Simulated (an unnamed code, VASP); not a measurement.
# ZnS: VASP beside the unnamed code

```
S Zn
1.0
     3.27877    0.00000    0.00000
     0.00000    3.27877    0.00000
     0.00000    0.00000    3.27877
S Zn
1 1
Direct
  0.00000 0.00000 0.00000
  0.50000 0.50000 0.50000
```

Alike in both runs: task single point; functional PBEsol; k mesh 6 × 6 × 6; occupations gaussian, width 0.0101 eV; no spin polarisation.

```csv
,VASP,unnamed code
version,VASP 6.6.1,unnamed code
potentials or method,"VASP PAW PBE potentials, release 64 (S, Zn), cutoff 500 eV",PAW plane waves
valence electrons in the cell,18,18
```

The unnamed code gave:

```
gap on the k mesh at the Fermi level (eV) : none
pressure (GPa)                            : -9.1
```

Estimate VASP's values.

gap on the k mesh at the Fermi level (eV): none; pressure (GPa): -9.0.

VASP's potentials were made for PBE, not for PBEsol. A gap of «none» marks a metal or a gap that the smearing closes.

Time and hardware:

- unnamed code: 1.3 s of wall time on 1 thread of an Arm Neoverse V1, started by `dft run input.yaml --threads 1 --pin off --max-ram 2560MiB --backend cpu --events-out ev --progress --plain --runs-dir out`.

Each time is that of a single run on a host shared with other jobs, which can slow it. A run may also have computed things that aren't shown. The unnamed code was a development build.
